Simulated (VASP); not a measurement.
# Te5Mo (P4/mmm) in VASP: further runs

Runs on Te5Mo. Level: PBE. Tasks: relaxation of cell and atoms, single point.

Everything below comes from runs of VASP 6.6.1. Logs are shortened: lines on timing, memory, paths and dates and some standing lists are left out, and cuts for length are marked.

## (1) The cell of the first run

Symmetry: P4/mmm, No. 123, tetragonal system. The conventional cell has a = 4.970 Å, b = 4.970 Å, c = 5.597 Å, α = 90.00°, β = 90.00°, γ = 90.00°. Te (site symmetry m2m) has 1 Te at 1.61 Å within 2.1 Å. Within 3.4 Å of Te (site symmetry 4/mmm) lie 8 Te at 2.61 Å. Within 4.5 Å of Mo (site symmetry 4/mmm) lie 24 Te at 3.26 to 4.49 Å.

The cell was generated, and may not be a known phase.

## (2) Relaxation of cell and atoms, PBE

INCAR reads:

```
SYSTEM = Te5Mo
ALGO = All ; EDIFF = 1E-7
EDIFFG = -0.04 ; ENCUT = 500
GGA = PE ; GGA_COMPAT = .FALSE.
IBRION = 2 ; ISEARCH = 1
ISIF = 3 ; ISMEAR = 0
KPAR = 4 ; LASPH = .TRUE.
LCHARG = .FALSE. ; LREAL = .FALSE.
LWAVE = .FALSE. ; NELM = 300
NELMIN = 4 ; NSW = 90
PREC = Accurate ; SIGMA = 0.1
```

KPOINTS reads:

```
k-points
0
G
  4 4 4
  0 0 0
```

POSCAR reads:

```
Te5Mo
1.0
    4.9703712800      0.0000000000      0.0000000000
    0.0000000000      4.9703712800      0.0000000000
    0.0000000000      0.0000000000      5.5970832300
Te Mo
5 1
Direct
    0.3382902400      0.0000000000      0.5000000000
    0.6617097600      0.0000000000      0.5000000000
    0.0000000000      0.3382902400      0.5000000000
    0.0000000000      0.6617097600      0.5000000000
    0.5000000000      0.5000000000      0.5000000000
    0.0000000000      0.0000000000      0.0000000000
```

Potentials or basis: VASP PAW PBE potentials, release 64 (Te, Mo_sv).

On the command line:

```sh
$ cat potpaw_PBE.64/Te/POTCAR potpaw_PBE.64/Mo_sv/POTCAR > POTCAR
$ mpirun -np 4 vasp_std > vasp.out
```

OUTCAR:

```text
SYSTEM = Te5Mo
   EDIFF = 1E-7
   EDIFFG = -0.04
   ENCUT = 500
   GGA = PE
   IBRION = 2
   ISIF = 3
   ISMEAR = 0
   LASPH = .TRUE.
   LREAL = .FALSE.
   NELM = 300
   NELMIN = 4
   NSW = 90
   PREC = Accurate

 ion  position               nearest neighbor table
   1  0.338  0.000  0.500-   2 1.61   3 2.38   4 2.38   5 2.61   5 2.61   6 3.26   6 3.26   2 3.36

   2  0.662  0.000  0.500-   1 1.61   3 2.38   4 2.38   5 2.61   5 2.61   6 3.26   6 3.26   1 3.36

   3  0.000  0.338  0.500-   4 1.61   2 2.38   1 2.38   5 2.61   5 2.61   6 3.26   6 3.26   4 3.36
[... 5 lines left out ...]
   6  0.000  0.000  0.000-   1 3.26   2 3.26   3 3.26   4 3.26   1 3.26   2 3.26   3 3.26   4 3.26

 -----------------------------------------------------------------------------
|                                                                             |
|           W    W    AA    RRRRR   N    N  II  N    N   GGGG   !!!           |
|           W    W   A  A   R    R  NN   N  II  NN   N  G    G  !!!           |
|           W    W  A    A  R    R  N N  N  II  N N  N  G       !!!           |
|           W WW W  AAAAAA  RRRRR   N  N N  II  N  N N  G  GGG   !            |
|           WW  WW  A    A  R   R   N   NN  II  N   NN  G    G                |
|           W    W  A    A  R    R  N    N  II  N    N   GGGG   !!!           |
|                                                                             |
|     The distance between some ions is very small. Please check the          |
|     nearest-neighbor list in the OUTCAR file.                               |
|     I HOPE YOU KNOW WHAT YOU ARE DOING!                                     |
|                                                                             |
 -----------------------------------------------------------------------------

  LATTYP: Found a simple tetragonal cell.
 ALAT       =     4.9703712800
 C/A-ratio  =     1.1260895645

  Lattice vectors:

 A1 = (   4.9703712800,   0.0000000000,   0.0000000000)
 A2 = (   0.0000000000,   4.9703712800,   0.0000000000)
 A3 = (   0.0000000000,   0.0000000000,   5.5970832300)

Analysis of symmetry for initial positions (statically):
=====================================================================
 Subroutine PRICEL returns:
 Original cell was already a primitive cell.

 Routine SETGRP: Setting up the symmetry group for a
 simple tetragonal supercell.

 Subroutine GETGRP returns: Found 16 space group operations
 (whereof 16 operations were pure point group operations)
 out of a pool of 16 trial point group operations.

The static configuration has the point symmetry D_4h.

Analysis of symmetry for dynamics (positions and initial velocities):
=====================================================================
 Subroutine PRICEL returns:
 Original cell was already a primitive cell.

 Routine SETGRP: Setting up the symmetry group for a
 simple tetragonal supercell.

 Subroutine GETGRP returns: Found 16 space group operations
 (whereof 16 operations were pure point group operations)
 out of a pool of 16 trial point group operations.

The dynamic configuration has the point symmetry D_4h.

 Subroutine INISYM returns: Found 16 space group operations
 (whereof 16 operations are pure point group operations),
 and found     1 'primitive' translations

----------------------------------------------------------------------------------------

                                     Primitive cell

  volume of cell :     138.2737

  direct lattice vectors                    reciprocal lattice vectors
     4.970371280  0.000000000  0.000000000     0.201192214  0.000000000  0.000000000
     0.000000000  4.970371280  0.000000000     0.000000000  0.201192214  0.000000000
     0.000000000  0.000000000  5.597083230     0.000000000  0.000000000  0.178664486

  length of vectors
     4.970371280  4.970371280  5.597083230     0.201192214  0.201192214  0.178664486

  position of ions in fractional coordinates (direct lattice)
     0.338290240  0.000000000  0.500000000
     0.661709760  0.000000000  0.500000000
     0.000000000  0.338290240  0.500000000
     0.000000000  0.661709760  0.500000000
     0.500000000  0.500000000  0.500000000
     0.000000000  0.000000000  0.000000000

[... 33 lines left out ...]
 Found     18 irreducible k-points:

 Following reciprocal coordinates:
            Coordinates               Weight
  0.000000  0.000000  0.000000      1.000000
  0.250000  0.000000  0.000000      4.000000
  0.500000  0.000000  0.000000      2.000000
  0.250000  0.250000  0.000000      4.000000
  0.500000  0.250000  0.000000      4.000000
  0.500000  0.500000  0.000000      1.000000
[... 10 lines left out ...]
  0.500000  0.250000  0.500000      4.000000
  0.500000  0.500000  0.500000      1.000000
   k-points           NKPTS =     18   k-points in BZ     NKDIM =     18   number of bands    NBANDS=     26
   number of dos      NEDOS =    301   number of ions     NIONS =      6
   total plane-waves  NPLWV =  54432
   dimension x,y,z NGX =    36 NGY =   36 NGZ =   42
   dimension x,y,z NGXF=    72 NGYF=   72 NGZF=   84
   ions per type =               5   1
   NGX,Y,Z   is equivalent  to a cutoff of  12.04, 12.04, 12.47 a.u.
   NGXF,Y,Z  is equivalent  to a cutoff of  24.08, 24.08, 24.95 a.u.
 SYSTEM =  Te5Mo
   PREC   = accura    normal or accurate (medium, high low for compatibility)
   ISTART =      0    job   : 0-new  1-cont  2-samecut
   ICHARG =      2    charge: 1-file 2-atom 10-const
   ISPIN  =      1    spin polarized calculation?
   LNONCOLLINEAR =      F non collinear calculations
   LSORBIT =      F    spin-orbit coupling
   LASPH  =      T    aspherical Exc in radial PAW
   ENCUT  =  500.0 eV  36.75 Ry    6.06 a.u.   9.06  9.06 10.20*2*pi/ulx,y,z
   NELM   =    300;   NELMIN=  4; NELMDL= -5     # of ELM steps
   EDIFF  = 0.1E-06   stopping-criterion for ELM
   LREAL  =      F    real-space projection
   EDIFFG = -.4E-01   stopping-criterion for IOM
   NSW    =     90    number of steps for IOM
   IBRION =      2    ionic relax: 0-MD 1-quasi-New 2-CG
   NFREE  =      1    steps in history (QN), initial steepest desc. (CG)
   ISIF   =      3    stress and relaxation
   ISYM   =      2    0-nonsym 1-usesym 2-fastsym
   POTIM  = 0.5000    time-step for ionic-motion
   TEBEG  =    0.0;   TEEND  =   0.0 temperature during run
   PSTRESS=    0.0 pullay stress
   NELECT =      44.0000    total number of electrons
   NUPDOWN=      -1.0000    fix difference up-down
   EMIN   =  10.00;   EMAX   =-10.00  energy-range for DOS
   EFERMI =   0.00;   METHOD = LEGACY
   ISMEAR =     0;   SIGMA  =   0.10  broadening in eV -4-tet -1-fermi 0-gaus
   EFERMI_NEDOS =   21; number of points for ismear=-14 and -15
   IALGO  =     58    algorithm
   IMIX   =      4    mixing-type and parameters
     AMIX     =   0.40;   BMIX     =  1.00
     AMIX_MAG =   1.60;   BMIX_MAG =  1.00
  volume/ion in A,a.u.               =      23.05       155.52
  Fermi-wavevector in a.u.,A,eV,Ry     =   1.117667  2.112085 16.996131  1.249180
  Thomas-Fermi vector in A             =   2.254292
   LORBIT       =      0    0 simple, 1 ext, 2 COOP (PROOUT), +10 PAW based schemes
   GGA     = PE    functional components
   LHFCALC =     F    Hartree Fock is set to
   AEXX    =    0.0000 exact exchange contribution
   IVDW    =     0    specifies the selected vdW correction
   LEPSILON=     F    determine dielectric tensor
   LRPA    =     F    only Hartree local field effects (RPA)
 conjugate gradient relaxation of ions
 non-spin polarized calculation
 Gauss-broadening in eV      SIGMA  =   0.10
  energy-cutoff  :      500.00
  volume of cell :      138.27
 maximum number of plane-waves:      3530
   NGX = 19   NGY = 19   NGZ = 21

--------------------------------------- Ionic step        1  -------------------------------------------

 number of electron      44.0000002 magnetization

 Free energy of the ion-electron system (eV)
  ---------------------------------------------------
  ext. energy  EPLUGINS =         0.00000000
  ---------------------------------------------------
  free energy    TOTEN  =        66.98217418 eV

  energy without entropy =       67.04941890  energy(sigma->0) =       67.01579654

 E-fermi :  11.0779     XC(G=0): -10.2390

 val. band max:       11.0749712079   @ k =   0.0000   0.0000   0.5000
 cond. band min:      11.0856099585   @ k =   0.5000   0.0000   0.0000
 fundamental gap:      0.0106387506
 Fermi energy:        11.0779391896
[... 559 lines left out ...]
--------------------------------------- Ionic step        2  -------------------------------------------

 number of electron      43.9999193 magnetization

------------------------ aborting loop EDIFF was not reached (unconverged)  ----------------------------

  FORCE on cell =-STRESS in cart. coord.  units (eV):
  Direction    XX          YY          ZZ          XY          YZ          ZX
  --------------------------------------------------------------------------------------
  -------------------------------------------------------------------------------------
  Total     -396.2419548   -396.2419548    -42.5751617      0.0000000     -0.0000000     -0.0000000
  in kB     -464.2021886   -464.2021886    -49.8773110      0.0000000     -0.0000000     -0.0000000
  external PRESSURE =    -326.0938961 kB  Pullay stress =       0.0000000 kB
[... 27 lines left out ...]
--------------------------------------- Ionic step        3  -------------------------------------------

 number of electron      44.0000061 magnetization

------------------------ aborting loop EDIFF was not reached (unconverged)  ----------------------------

  FORCE on cell =-STRESS in cart. coord.  units (eV):
  Direction    XX          YY          ZZ          XY          YZ          ZX
  --------------------------------------------------------------------------------------
  -------------------------------------------------------------------------------------
  Total     4348.3050192   4348.3050192    -18.1430509      0.0000000      0.0000000      0.0000000
  in kB    14628.7735974  14628.7735974    -61.0377106      0.0000000      0.0000000      0.0000000
  external PRESSURE =    9732.1698281 kB  Pullay stress =       0.0000000 kB
[... 1082 lines left out ...]
     25       5.1945      0.00001
     26       6.8796      0.00000

[... ionic steps 4 to 25 ...]

--------------------------------------- Ionic step       26  -------------------------------------------

 number of electron      44.0000005 magnetization

------------------------ aborting loop because EDIFF is reached ----------------------------------------
[... 75 lines left out ...]
--------------------------------------- Ionic step       28  -------------------------------------------

 number of electron      43.9999987 magnetization

 Free energy of the ion-electron system (eV)
  ---------------------------------------------------
  ext. energy  EPLUGINS =         0.00000000
  ---------------------------------------------------
  free energy    TOTEN  =       -24.32894240 eV

  energy without entropy =      -24.28669271  energy(sigma->0) =      -24.30781755

 E-fermi :   5.5492     XC(G=0):  -9.0352

 val. band max:        5.5112363656   @ k =   0.5000   0.2500   0.2500
 cond. band min:       5.5506249960   @ k =   0.2500   0.2500   0.2500
 fundamental gap:      0.0393886304
 Fermi energy:         5.5491918606
[... 553 lines left out ...]
  FREE ENERGIE OF THE ION-ELECTRON SYSTEM (eV)
  ---------------------------------------------------
  free  energy   TOTEN  =       -24.3289423974 eV

  energy  without entropy=      -24.2866935772  energy(sigma->0) =      -24.30781799

 reached required accuracy - stopping structural energy minimisation
```

Wall time 1.7 h (4 MPI ranks of AMD EPYC 7R13 (Zen 3), shared host); peak memory 0.27 GiB.

Results:

```yaml
Free_energy: -24.3289 eV
Relaxed_volume: 33.22 Å³/atom
Relaxed_cell: a = 7.487 Å, b = 7.487 Å, c = 3.556 Å, α = 90.00°, β = 90.00°, γ = 90.00°
Space_group_after_relaxing_to_0.1_Å: P4/mmm (No. 123)
Pressure_after_relaxing: 0.0 GPa
Largest_force_after_relaxing: 0.008 eV/Å
Band_gap_on_the_k_mesh: zero (bands 22 and 23 overlap by 1.08 eV)
```

Forces in eV/Å, atoms in the order of the input:
```
Te   0.008  0.000  0.000
Te  -0.008  0.000  0.000
Te   0.000  0.008  0.000
Te   0.000 -0.008  0.000
Te   0.000  0.000  0.000
Mo   0.000  0.000  0.000
```

Stress tensor (GPa, compression positive):
```
 0.07  0.00  0.00
 0.00  0.07  0.00
 0.00  0.00 -0.05
```

Final structure:
```
Te Mo
1.0
     7.48702    0.00000    0.00000
     0.00000    7.48702    0.00000
     0.00000    0.00000    3.55562
Te Mo
5 1
Direct
  0.29041 0.00000 0.50000
  0.70959 0.00000 0.50000
  0.00000 0.29041 0.50000
  0.00000 0.70959 0.50000
  0.50000 0.50000 0.50000
  0.00000 0.00000 0.00000
```

Caveat: the volume moved by over 15 % at a fixed basis, so the end points are rough; spin-orbit coupling is left out, which moves the levels of the heavy elements.

## (3) Single point, PBE

This run uses another cell than the first one, of 32.78 Å³/atom.

INCAR reads:

```
SYSTEM = Te5Mo
PREC = Accurate
ENCUT = 520
EDIFF = 1E-6
ISMEAR = 0
SIGMA = 0.1
LREAL = .False.
LASPH = .True.
NELM = 100
ALGO = Normal
ISIF = 2
LWAVE = .False.
LCHARG = .False.
GGA = PE
NBANDS = 31
```

KPOINTS reads:

```
regular mesh
0
Gamma
  2 2 6
  0 0 0
```

POSCAR reads:

```
Te5Mo
1.0
    7.5648284377      0.0000000000      0.0000000000
    0.0000000000      7.5648284377      0.0000000000
    0.0000000000      0.0000000000      3.4371205273
Te Mo
5 1
Direct
    0.2944079213      0.0000000000      0.5000000000
    0.7055920787      0.0000000000      0.5000000000
    0.0000000000      0.2944079213      0.5000000000
    0.0000000000      0.7055920787      0.5000000000
    0.5000000000      0.5000000000      0.5000000000
    0.0000000000      0.0000000000      0.0000000000
```

Potentials or basis: VASP PAW PBE potentials, release 64 (Te, Mo_sv).

On the command line:

```sh
$ cat potpaw_PBE.64/Te/POTCAR potpaw_PBE.64/Mo_sv/POTCAR > POTCAR
$ mpirun -np 1 vasp_std > vasp.out
```

It took 62 s on 1 thread of Oxide Virtual Turin-like, shared host; peak memory 0.27 GiB.

It converged, with:

```yaml
Free_energy: -24.7124 eV
Pressure: 0.1 GPa
Largest_force: 0.017 eV/Å
Band_gap_on_the_k_mesh: zero (bands 22 and 23 overlap by 0.99 eV)
```

Forces on the atoms (eV/Å):
```
Te   0.017  0.000  0.000
Te  -0.017  0.000  0.000
Te   0.000  0.017  0.000
Te   0.000 -0.017  0.000
Te   0.000  0.000  0.000
Mo   0.000  0.000  0.000
```

Stress tensor (GPa, compression positive):
```
 0.15  0.00  0.00
 0.00  0.15  0.00
 0.00  0.00 -0.09
```

Levels at points of the mesh, in eV from the Fermi level:
```tsv
k point	band 19	band 20	band 21	band 22	band 23	band 24	band 25	band 26
(0.00, 0.00, 0.00)	-1.48	-0.26	0.52	0.55	0.55	0.96	1.20	1.97
(0.50, 0.00, 0.00)	-1.62	-0.95	-0.05	0.15	0.33	0.79	1.68	1.90
(0.50, 0.50, 0.00)	-0.92	-0.82	-0.26	-0.26	0.11	0.27	1.94	2.06
(0.00, 0.00, 0.50)	-1.83	-1.83	-1.09	-1.08	0.44	0.66	0.66	0.74
(0.50, 0.00, 0.50)	-1.11	-1.09	-0.42	-0.27	-0.26	0.58	1.11	1.12
(0.50, 0.50, 0.50)	-1.09	-0.99	-0.99	0.22	0.39	0.39	1.00	1.67
```

Caveat: the k points lie up to 0.42 Å⁻¹ apart, too coarse for converged energies and pressures of a metal; spin-orbit coupling is left out, which moves the levels of the heavy elements.

## (4) Single point, PBE

This run uses another cell than the first one, of 34.04 Å³/atom.

INCAR reads:

```
ALGO = Fast
EDIFF = 1E-6
ENCUT = 520
GGA = PE
ISIF = 2
ISMEAR = 0
LASPH = T
LCHARG = F
LREAL = F
LWAVE = F
NBANDS = 31
NELM = 60
PREC = Accurate
SIGMA = 0.1
```

KPOINTS reads:

```
k-points
0
Gamma
  4 4 4
```

POSCAR reads:

```
Te5Mo
1.0
    7.6013864721      0.0000000000      0.0000000000
    0.0000000000      7.6013864721      0.0000000000
    0.0000000000      0.0000000000      3.5346723146
Te Mo
5 1
Direct
    0.2880312259      0.0000000000      0.5000000000
    0.7119687741      0.0000000000      0.5000000000
    0.0000000000      0.2880312259      0.5000000000
    0.0000000000      0.7119687741      0.5000000000
    0.5000000000      0.5000000000      0.5000000000
    0.0000000000      0.0000000000      0.0000000000
```

On the command line:

```sh
$ cat potpaw_PBE.64/Te/POTCAR potpaw_PBE.64/Mo_sv/POTCAR > POTCAR
$ mpirun -np 1 vasp_std > vasp.out
```

Wall time 2.8 min (1 thread of Oxide Virtual Turin-like, shared host); peak memory 0.32 GiB.

It converged, with:

| Item | Value |
| --- | --- |
| Free energy | -24.4901 eV |
| Pressure | 0.0 GPa |
| Largest force | 0.009 eV/Å |
| Band gap on the k mesh | zero (bands 22 and 23 overlap by 0.93 eV) |

Forces on the atoms (eV/Å):
```
Te   0.009  0.000  0.000
Te  -0.009  0.000  0.000
Te   0.000  0.009  0.000
Te   0.000 -0.009  0.000
Te   0.000  0.000  0.000
Mo   0.000  0.000  0.000
```

Levels at points of the mesh, in eV from the Fermi level:
| k point | band 20 | band 21 | band 22 | band 23 | band 24 | band 25 |
| --- | --- | --- | --- | --- | --- | --- |
| (0.00, 0.00, 0.00) | -0.58 | 0.52 | 0.71 | 0.71 | 1.06 | 1.15 |
| (0.50, 0.00, 0.00) | -0.82 | -0.40 | 0.19 | 0.61 | 0.80 | 1.45 |
| (0.50, 0.50, 0.00) | -0.54 | -0.17 | -0.02 | -0.02 | 0.20 | 1.78 |
| (0.00, 0.00, 0.50) | -1.70 | -1.04 | -0.77 | 0.68 | 0.71 | 0.72 |
| (0.50, 0.00, 0.50) | -1.01 | -0.33 | -0.26 | -0.18 | 0.67 | 1.09 |
| (0.50, 0.50, 0.50) | -0.93 | -0.93 | 0.41 | 0.41 | 0.44 | 0.77 |

Caveat: the k points lie up to 0.44 Å⁻¹ apart, too coarse for converged energies and pressures of a metal; spin-orbit coupling is left out, which moves the levels of the heavy elements.

(Part 1 of 2 ends here.)

The gap in the log of VASP goes by the Fermi energy; the results here count the filled bands.